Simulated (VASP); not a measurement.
# LiHF2 in VASP: further runs

The runs below take LiHF2 through single point, with r2SCAN.

All numbers are computed with VASP 6.6.1; they aren't measurements. Logs are shortened: lines on timing, memory, paths and dates and some standing lists are left out, and cuts for length are marked.

### 1 The cell of the first run

Symmetry: Cm, No. 8, monoclinic system. The conventional cell has a = 5.095 Å, b = 3.070 Å, c = 4.903 Å, α = 90.00°, β = 121.02°, γ = 90.00°. Within 2.6 Å of Li (site symmetry m) lie 6 F at 2.00 to 2.08 Å and 2 H at 2.45 Å. H (site symmetry m) has 2 F at 1.14 to 1.18 Å within 1.5 Å. Within 1.5 Å of F (site symmetry m) lie 1 H at 1.14 Å. F (site symmetry m) has 1 H at 1.18 Å within 1.6 Å.

### 2 Single point, r2SCAN

POSCAR reads:

```
LiHF2
1.0
    2.5474960000     -1.5348990000      0.0000000000
    2.5474960000      1.5348990000      0.0000000000
   -2.5269440000      0.0000000000      4.2015200000
Li H F
1 1 2
Direct
    0.0000000000      0.0000000000      0.0000000000
    0.0000000000      0.0000000000      0.5000000000
    0.2098030000      0.2098030000      0.7507020000
    0.7705698838      0.7705698838      0.2492980000
```

INCAR.step1 reads:

```
PREC = Accurate
ENCUT = 830
ISMEAR = 0
SIGMA = 0.01
LREAL = F
LASPH = T
NELM = 120
NBANDS = 17
GGA = PE
ALGO = Normal
EDIFF = 1E-5
LWAVE = T
LCHARG = F
GGA_COMPAT = F
```

INCAR.step2 reads:

```
PREC = Accurate
ENCUT = 830
EDIFF = 1E-6
ISMEAR = 0
SIGMA = 0.01
LREAL = F
LASPH = T
NELM = 120
ALGO = Normal
ISIF = 2
LWAVE = F
LCHARG = F
METAGGA = R2SCAN
LMIXTAU = T
NBANDS = 17
ISTART = 1
GGA_COMPAT = F
```

KPOINTS reads:

```
regular mesh
0
Gamma
  4 4 3
```

Potentials or basis: VASP PAW PBE potentials, release 64 (Li_sv, H, F).

Launch:

```bash
cat potpaw_PBE.64/Li_sv/POTCAR potpaw_PBE.64/H/POTCAR potpaw_PBE.64/F/POTCAR > POTCAR
cp INCAR.step1 INCAR
mpirun -np 1 vasp_std > vasp.out
cp INCAR.step2 INCAR
mpirun -np 1 vasp_std > vasp.out
```

OUTCAR:

```text
PREC = Accurate
   ENCUT = 830
   EDIFF = 1E-6
   ISMEAR = 0
   LREAL = F
   LASPH = T
   NELM = 120
   ISIF = 2
   METAGGA = R2SCAN
   ISTART = 1

 ion  position               nearest neighbor table
   1  0.000  0.000  0.000-   3 2.00   4 2.00   4 2.00   3 2.04   3 2.04   4 2.08
   2  0.000  0.000  0.500-   3 1.14   4 1.18
   3  0.210  0.210  0.751-   2 1.14   1 2.00   1 2.04   1 2.04
   4  0.771  0.771  0.249-   2 1.18   1 2.00   1 2.00   1 2.08

  LATTYP: Found a base centered monoclinic cell.
 ALAT       =     5.0949920000
 B/A-ratio  =     0.6025128204
 C/A-ratio  =     0.9622936342
 COS(beta)  =    -0.5154000998

  Lattice vectors:

 A1 = (   2.5474960000,  -1.5348990000,   0.0000000000)
 A2 = (   2.5474960000,   1.5348990000,   0.0000000000)
 A3 = (  -2.5269440000,   0.0000000000,   4.2015200000)

Analysis of symmetry for initial positions (statically):
=====================================================================
 Subroutine PRICEL returns:
 Original cell was already a primitive cell.

 Routine SETGRP: Setting up the symmetry group for a
 base centered monoclinic supercell.

 Subroutine GETGRP returns: Found  2 space group operations
 (whereof  2 operations were pure point group operations)
 out of a pool of  4 trial point group operations.

The static configuration has the point symmetry C_1h.

Analysis of symmetry for dynamics (positions and initial velocities):
=====================================================================
 Subroutine PRICEL returns:
 Original cell was already a primitive cell.

 Routine SETGRP: Setting up the symmetry group for a
 base centered monoclinic supercell.

 Subroutine GETGRP returns: Found  2 space group operations
 (whereof  2 operations were pure point group operations)
 out of a pool of  4 trial point group operations.

The dynamic configuration has the point symmetry C_1h.

 Subroutine INISYM returns: Found  2 space group operations
 (whereof  2 operations are pure point group operations),
 and found     1 'primitive' translations

----------------------------------------------------------------------------------------

                                     Primitive cell

  volume of cell :      32.8571

  direct lattice vectors                    reciprocal lattice vectors
     2.547496000 -1.534899000  0.000000000     0.196271162 -0.325754333  0.118044478
     2.547496000  1.534899000  0.000000000     0.196271162  0.325754333  0.118044478
    -2.526944000  0.000000000  4.201520000     0.000000000  0.000000000  0.238009101

  length of vectors
     2.974163884  2.974163884  4.902878368     0.398211945  0.398211945  0.238009101

  position of ions in fractional coordinates (direct lattice)
     0.000000000  0.000000000  0.000000000
     0.000000000  0.000000000  0.500000000
     0.209803000  0.209803000  0.750702000
     0.770569884  0.770569884  0.249298000

  ion indices of the primitive-cell ions
   primitive index   ion index
                 1           1
                 2           2
                 3           3
                 4           4

----------------------------------------------------------------------------------------

 KPOINTS: regular mesh

Automatic generation of k-mesh.
 Grid dimensions read from file:
 generate k-points for:    4    4    3

 Generating k-lattice:

  Cartesian coordinates                     Fractional coordinates (reciprocal lattice)
     0.049067790 -0.081438583  0.029511119     0.250000000 -0.000000000  0.000000000
     0.049067790  0.081438583  0.029511119    -0.000000000  0.250000000  0.000000000
     0.000000000  0.000000000  0.079336367     0.000000000  0.000000000  0.333333333

  Length of vectors
     0.099552986  0.099552986  0.079336367

  Shift w.r.t. Gamma in fractional coordinates (k-lattice)
     0.000000000  0.000000000  0.000000000

 Subroutine IBZKPT returns following result:
 ===========================================

 Found     17 irreducible k-points:

 Following reciprocal coordinates:
            Coordinates               Weight
  0.000000  0.000000  0.000000      1.000000
  0.250000  0.000000  0.000000      4.000000
  0.500000  0.000000  0.000000      2.000000
  0.250000  0.250000  0.000000      2.000000
  0.500000  0.250000  0.000000      4.000000
 -0.250000  0.250000  0.000000      2.000000
[... 9 lines left out ...]
 -0.250000  0.500000  0.333333      4.000000
 -0.250000 -0.250000  0.333333      2.000000
   k-points           NKPTS =     17   k-points in BZ     NKDIM =     17   number of bands    NBANDS=     17
   number of dos      NEDOS =    301   number of ions     NIONS =      4
   total plane-waves  NPLWV =  37632
   dimension x,y,z NGX =    28 NGY =   28 NGZ =   48
   dimension x,y,z NGXF=    56 NGYF=   56 NGZF=   96
   ions per type =               1   1   2
   NGX,Y,Z   is equivalent  to a cutoff of  15.65, 15.65, 16.28 a.u.
   NGXF,Y,Z  is equivalent  to a cutoff of  31.30, 31.30, 32.55 a.u.
 SYSTEM =  unknown system
   PREC   = accura    normal or accurate (medium, high low for compatibility)
   ISTART =      1    job   : 0-new  1-cont  2-samecut
   ICHARG =      0    charge: 1-file 2-atom 10-const
   ISPIN  =      1    spin polarized calculation?
   LNONCOLLINEAR =      F non collinear calculations
   LSORBIT =      F    spin-orbit coupling
   LASPH  =      T    aspherical Exc in radial PAW
   ENCUT  =  830.0 eV  61.00 Ry    7.81 a.u.   6.99  6.99 11.52*2*pi/ulx,y,z
   NELM   =    120;   NELMIN=  2; NELMDL=  0     # of ELM steps
   EDIFF  = 0.1E-05   stopping-criterion for ELM
   LREAL  =      F    real-space projection
   EDIFFG = 0.1E-04   stopping-criterion for IOM
   NSW    =      0    number of steps for IOM
   IBRION =     -1    ionic relax: 0-MD 1-quasi-New 2-CG
   NFREE  =      0    steps in history (QN), initial steepest desc. (CG)
   ISIF   =      2    stress and relaxation
   ISYM   =      2    0-nonsym 1-usesym 2-fastsym
   POTIM  = 0.5000    time-step for ionic-motion
   TEBEG  =    0.0;   TEEND  =   0.0 temperature during run
   PSTRESS=    0.0 pullay stress
   NELECT =      18.0000    total number of electrons
   NUPDOWN=      -1.0000    fix difference up-down
   EMIN   =  10.00;   EMAX   =-10.00  energy-range for DOS
   EFERMI =   0.00;   METHOD = LEGACY
   ISMEAR =     0;   SIGMA  =   0.01  broadening in eV -4-tet -1-fermi 0-gaus
   EFERMI_NEDOS =   21; number of points for ismear=-14 and -15
   IALGO  =     38    algorithm
   IMIX   =      4    mixing-type and parameters
     AMIX     =   0.40;   BMIX     =  1.00
     AMIX_MAG =   1.60;   BMIX_MAG =  1.00
  volume/ion in A,a.u.               =       8.21        55.43
  Fermi-wavevector in a.u.,A,eV,Ry     =   1.339540  2.531364 24.413858  1.794368
  Thomas-Fermi vector in A             =   2.467924
   LORBIT       =      0    0 simple, 1 ext, 2 COOP (PROOUT), +10 PAW based schemes
   METAGGA = R2SCAN    functional components
   LHFCALC =     F    Hartree Fock is set to
   AEXX    =    0.0000 exact exchange contribution
   IVDW    =     0    specifies the selected vdW correction
   LEPSILON=     F    determine dielectric tensor
   LRPA    =     F    only Hartree local field effects (RPA)
 non-spin polarized calculation
 Gauss-broadening in eV      SIGMA  =   0.01
  energy-cutoff  :      830.00
  volume of cell :       32.86
 maximum number of plane-waves:      1802
   NGX = 13   NGY = 13   NGZ = 23

 number of electron      17.9999998 magnetization

 Free energy of the ion-electron system (eV)
  ---------------------------------------------------
  ext. energy  EPLUGINS =         0.00000000
  ---------------------------------------------------
  free energy    TOTEN  =       -21.86255611 eV

  energy without entropy =      -21.86255611  energy(sigma->0) =      -21.86255611

 E-fermi :  -3.3173     XC(G=0):  -9.8034

 val. band max:       -3.4385870875   @ k =   0.0000   0.0000   0.0000
 cond. band min:       5.9043459288   @ k =   0.0000   0.0000   0.0000
 fundamental gap:      9.3429330162
 Fermi energy:        -3.3172765160

 k-point     1 :       0.0000    0.0000    0.0000
  band No.  band energies     occupation
      1     -45.1024      2.00000
      2     -25.4376      2.00000
      3     -23.9777      2.00000
      4      -8.7442      2.00000
      5      -3.8746      2.00000
      6      -3.8094      2.00000
[... 9 lines left out ...]
     16      20.7311      0.00000
     17      23.6043      0.00000

 k-point     2 :       0.2500    0.0000    0.0000
  band No.  band energies     occupation
      1     -45.0916      2.00000
      2     -25.2445      2.00000
      3     -24.0066      2.00000
      4      -8.3541      2.00000
      5      -4.6996      2.00000
      6      -4.3531      2.00000
[... 9 lines left out ...]
     16      18.0814      0.00000
     17      23.0546      0.00000

 k-point     3 :       0.5000    0.0000    0.0000
  band No.  band energies     occupation
      1     -45.0809      2.00000
      2     -24.9942      2.00000
      3     -24.0935      2.00000
      4      -7.7676      2.00000
      5      -5.6631      2.00000
      6      -4.8752      2.00000
[... 9 lines left out ...]
     16      17.9989      0.00000
     17      22.8756      0.00000

 k-point     4 :       0.2500    0.2500    0.0000
  band No.  band energies     occupation
      1     -45.0903      2.00000
      2     -25.1258      2.00000
      3     -24.1158      2.00000
      4      -7.9744      2.00000
      5      -5.0433      2.00000
      6      -4.8242      2.00000
[... 9 lines left out ...]
     16      20.0200      0.00000
     17      21.0924      0.00000
[... 203 lines left out ...]
      1     -45.0784      2.00000
      2     -25.0092      2.00000
      3     -23.9840      2.00000
      4      -8.2351      2.00000
      5      -5.5323      2.00000
      6      -4.9720      2.00000
[... 9 lines left out ...]
     16      18.5637      0.00000
     17      20.7769      0.00000

 k-point    16 :      -0.2500    0.5000    0.3333
  band No.  band energies     occupation
      1     -45.0797      2.00000
      2     -25.0433      2.00000
      3     -23.9888      2.00000
      4      -8.0601      2.00000
      5      -5.2634      2.00000
      6      -4.9094      2.00000
[... 9 lines left out ...]
     16      18.6060      0.00000
     17      20.2722      0.00000

 k-point    17 :      -0.2500   -0.2500    0.3333
  band No.  band energies     occupation
      1     -45.0904      2.00000
      2     -25.2551      2.00000
      3     -23.9467      2.00000
      4      -8.5686      2.00000
      5      -4.6515      2.00000
      6      -4.3349      2.00000
[... 9 lines left out ...]
     16      18.8302      0.00000
     17      20.8655      0.00000

------------------------ aborting loop because EDIFF is reached ----------------------------------------

  FORCE on cell =-STRESS in cart. coord.  units (eV):
  Direction    XX          YY          ZZ          XY          YZ          ZX
  --------------------------------------------------------------------------------------
  -------------------------------------------------------------------------------------
  Total       -0.5399311     -0.6333961     -0.8518441      0.0000000      0.0000000     -0.7437530
  in kB      -26.3280785    -30.8856135    -41.5375582      0.0000000      0.0000000    -36.2668292
  external PRESSURE =     -32.9170834 kB  Pullay stress =       0.0000000 kB

 VOLUME and BASIS-vectors are now :
 -----------------------------------------------------------------------------
  energy-cutoff  :      830.00
  volume of cell :       32.86
      direct lattice vectors                 reciprocal lattice vectors
     2.547496000 -1.534899000  0.000000000     0.196271162 -0.325754333  0.118044478
     2.547496000  1.534899000  0.000000000     0.196271162  0.325754333  0.118044478
    -2.526944000  0.000000000  4.201520000     0.000000000  0.000000000  0.238009101

 POSITION                                       TOTAL-FORCE (eV/Angst)
 -----------------------------------------------------------------------------------
      0.00000      0.00000      0.00000        -0.065784      0.000000      0.020536
     -1.26347      0.00000      2.10076        -0.215195      0.000000      0.040123
     -0.82804      0.00000      3.15409        -0.227793      0.000000     -0.426453
      3.29609      0.00000      1.04743         0.508771      0.000000      0.365794
 -----------------------------------------------------------------------------------
    total drift:                                0.008263     -0.000000     -0.018212

  FREE ENERGIE OF THE ION-ELECTRON SYSTEM (eV)
  ---------------------------------------------------
  free  energy   TOTEN  =       -21.8625561118 eV

  energy  without entropy=      -21.8625561118  energy(sigma->0) =      -21.86255611
```

It took 65 s on 1 thread of Intel Xeon 8259CL, shared host; peak memory 0.19 GiB.

Results:

| Property | Result |
| --- | --- |
| Free energy | -21.8626 eV |
| Pressure | -3.3 GPa |
| Largest force | 0.627 eV/Å |
| Band gap on the k mesh | 9.34 eV |

Forces in eV/Å, atoms in the order of the input:
```
Li  -0.066  0.000  0.021
H   -0.215  0.000  0.040
F   -0.228  0.000 -0.426
F    0.509  0.000  0.366
```

Caveat: the k points lie up to 0.63 Å⁻¹ apart; the PAW data sets were made with another functional, which shifts forces and pressure a little.

### 3 Single point, r2SCAN

Changes to POSCAR since step 2:

```diff
@@ -11,2 +11,2 @@
     0.2098030000      0.2098030000      0.7507020000
-    0.7705698838      0.7705698838      0.2492980000
+    0.7803834419      0.7803834419      0.2492980000
```

INCAR.step1 reads:

```
  PREC = Accurate
  ENCUT = 830
  ISMEAR = 0
  SIGMA = 0.01
  LREAL = False
  LASPH = True
  NELM = 120
  NBANDS = 17
  GGA = PE
  ALGO = Normal
  EDIFF = 1E-5
  LWAVE = True
  LCHARG = False
  GGA_COMPAT = False
```

INCAR.step2 reads:

```
  PREC = Accurate
  ENCUT = 830
  EDIFF = 1E-6
  ISMEAR = 0
  SIGMA = 0.01
  LREAL = False
  LASPH = True
  NELM = 120
  ALGO = Normal
  ISIF = 2
  LWAVE = False
  LCHARG = True
  METAGGA = R2SCAN
  LMIXTAU = True
  LELF = True
  LVHAR = True
  NBANDS = 17
  ISTART = 1
  GGA_COMPAT = False
```

KPOINTS reads:

```
Automatic mesh
0
Gamma
  4 4 3
```

Potentials or basis: VASP PAW PBE potentials, release 64 (Li_sv, H, F).

Launch:

```bash
cat potpaw_PBE.64/Li_sv/POTCAR potpaw_PBE.64/H/POTCAR potpaw_PBE.64/F/POTCAR > POTCAR
cp INCAR.step1 INCAR
mpirun -np 1 vasp_std > vasp.out
cp INCAR.step2 INCAR
mpirun -np 1 vasp_std > vasp.out
```

Wall time 61 s (1 thread of Intel Xeon 8259CL, shared host); peak memory 0.19 GiB.

It converged, with:

- Free energy: -21.8827 eV
- Pressure: -2.4 GPa
- Largest force: 0.336 eV/Å
- Band gap on the k mesh: 9.40 eV

Forces in eV/Å, atoms in the order of the input:
```
Li  -0.037  0.000  0.017
H   -0.112  0.000  0.005
F   -0.143  0.000 -0.187
F    0.292  0.000  0.166
```

Stress tensor (GPa, compression positive):
```
-2.09  0.00 -2.84
 0.00 -3.09  0.00
-2.84  0.00 -2.05
```

Levels at points of the mesh, in eV from the valence-band top:
| k point | band 7 | band 8 | band 9 | band 10 | band 11 | band 12 |
| --- | --- | --- | --- | --- | --- | --- |
| (0.00, 0.00, 0.00) | -0.19 | -0.16 | 0.00 | 9.40 | 13.90 | 19.06 |
| (0.50, 0.00, 0.00) | -1.06 | -0.87 | -0.15 | 14.56 | 15.36 | 16.16 |
| (0.50, 0.50, 0.00) | -0.57 | -0.51 | -0.07 | 14.13 | 14.93 | 16.46 |

Caveat: the k points lie up to 0.63 Å⁻¹ apart; the PAW data sets were made with another functional, which shifts forces and pressure a little.

(Part 1 of 2 ends here.)
